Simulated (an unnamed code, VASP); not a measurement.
**One calculation of C41O, two programs**

```
C O
1.0
     7.29465    0.00000    0.00000
    -3.33177    7.86203    0.00000
     0.00000    0.00000   23.58096
C O
41 1
Cartesian
  1.2689 1.3106 4.0000
  -0.3970 5.2416 4.0000
  4.9162 1.3106 4.0000
  3.2504 5.2416 4.0000
  0.7125 2.6204 4.0000
  -0.9534 6.5515 4.0000
  4.3598 2.6204 4.0000
  2.6940 6.5515 4.0000
  0.4360 3.2761 5.2325
  -1.2299 7.2071 5.2325
  4.0833 3.2761 5.2325
  2.4174 7.2071 5.2325
  1.5455 0.6549 5.2325
  -0.1204 4.5859 5.2325
  5.1928 0.6549 5.2325
  3.5269 4.5859 5.2325
  1.2651 1.3181 6.4645
  -0.4007 5.2492 6.4645
  4.9125 1.3181 6.4645
  3.2466 5.2492 6.4645
  0.7163 2.6129 6.4645
  -0.9496 6.5439 6.4645
  4.3636 2.6129 6.4645
  2.6977 6.5439 6.4645
  0.4304 3.2889 7.7020
  -1.2355 7.2199 7.7020
  4.0777 3.2889 7.7020
  2.4118 7.2199 7.7020
  1.5511 0.6421 7.7020
  -0.1148 4.5732 7.7020
  5.1984 0.6421 7.7020
  3.5325 4.5732 7.7020
  1.2324 1.3933 8.8310
  -0.4335 5.3243 8.8310
  4.8797 1.3933 8.8310
  3.2138 5.3243 8.8310
  0.7491 2.5377 8.8310
  -0.9168 6.4687 8.8310
  4.3964 2.5377 8.8310
  2.7305 6.4687 8.8310
  2.1442 1.3933 12.9810
  2.1442 1.3933 11.8310
```

Alike in both runs: task single point; functional PBE; dispersion D3(BJ); k mesh 4 × 4 × 1; occupations gaussian, width 0.05 eV; no spin polarisation.

|  | VASP | unnamed code |
| --- | --- | --- |
| version | VASP 6.6.1 | unnamed code |
| potentials or method | VASP PAW PBE potentials, release 64 (C, O) | scalar-relativistic, plane waves, PAW |
| plane-wave cutoff (eV) | 520 | 420 |
| valence electrons in the cell | 170 | 170 |

VASP gave:

```
gap on the k mesh at the Fermi level (eV) : 0.01
least direct gap on the mesh (eV)         : 0.03
rms of the force components (eV/Å)        : 1.717
```

Task: Which values does the unnamed code return?

Result: gap on the k mesh at the Fermi level (eV): 0.01; least direct gap on the mesh (eV): 0.03; rms of the force components (eV/Å): 1.732.

Noted on VASP's run: the standard files for N, O and F lose accuracy on very short bonds.

How long it took:

|  | VASP | unnamed code |
| --- | --- | --- |
| wall time | not given | 93 s |
| run on | 1 MPI rank | 4 threads |
| processor | AMD EPYC 7R13 (Zen 3) | Arm Neoverse N1 |
| GPUs | 1 NVIDIA H100 GPU | none |
| launch command | `mpirun -np 1 vasp_std > vasp.out` | `dft run input.yaml --threads 4 --pin off --max-ram 12288MiB --backend cpu --events-out ev --progress --plain --runs-dir out` |

Each time is that of a single run on a host shared with other jobs, which can slow it. A time includes anything else that the run computed. The unnamed code was a development build. These times show the scale of the cost.
